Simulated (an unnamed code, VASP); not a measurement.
## HC18F in VASP and in the unnamed code

```xyz
20
Lattice="7.3980 0.0000 0.0000 -3.6990 6.4069 0.0000 0.0000 0.0000 12.0000" Properties=species:S:1:pos:R:3 pbc="T T T"
C     0.0568    0.0191    0.9336
C     1.2885    0.7306    0.9338
C    -1.1893    2.1613    0.9376
C     0.0584    2.8824    0.9336
C    -2.4108    4.3071    0.9340
C    -1.1900    5.0108    0.9332
C     2.5089    0.0259    0.9333
C     3.7548    0.7455    0.9317
C     1.2892    2.1699    0.9334
C     2.5088    2.8753    0.9332
C     0.0566    4.2914    0.9328
C     1.2886    5.0017    0.9326
C     4.9872    0.0336    0.9317
C     6.2083    0.7367    0.9333
C     3.7537    2.1550    0.9328
C     4.9854    2.8675    0.9352
C     2.5089    4.2971    0.9336
C     3.7548    5.0168    0.9338
F    -1.5767    2.1695    4.0575
H    -1.5405    2.2030    3.1196
```

Alike in both runs: functional PBE; dispersion D3(BJ); k mesh 2 × 2 × 1; occupations gaussian, width 0.05 eV; no spin polarisation.

The unnamed code relaxed the structure, and its values are those at the end. VASP's run is a single point on that final structure, the one shown.

|  | VASP | unnamed code |
| --- | --- | --- |
| version | VASP 6.6.1 | unnamed code |
| potentials or method | VASP PAW PBE potentials, release 64 (C, F, H) | scalar-relativistic, plane waves, PAW |
| plane-wave cutoff (eV) | 520 | 420 |
| valence electrons in the cell | 80 | 80 |

|  | VASP | unnamed code | unnamed code less VASP |
| --- | --- | --- | --- |
| rms of the force components (eV/Å) | 0.056 | 0.004 | -0.0519 |

The unnamed code's warnings: xc potential rough in thin density.

The k mesh is coarse, so the values compare programs but aren't converged.

Cost of the runs:

|  | VASP | unnamed code |
| --- | --- | --- |
| wall time | not given | 158 s |
| run on | 1 core | 1 thread |
| processor | Intel Xeon Platinum 8259CL (Skylake/Cascade Lake) | Arm Neoverse V2 |
| launch command | `mpirun -np 1 vasp_std > vasp.out` | `dft run input.yaml --threads 1 --pin off --max-ram 3072MiB --backend cpu --events-out ev --progress --plain --runs-dir out` |

Each time is that of a single run on a shared host, so it is rough. The unnamed code's time covers its whole relaxation, of 27 steps. The unnamed code was a development build.
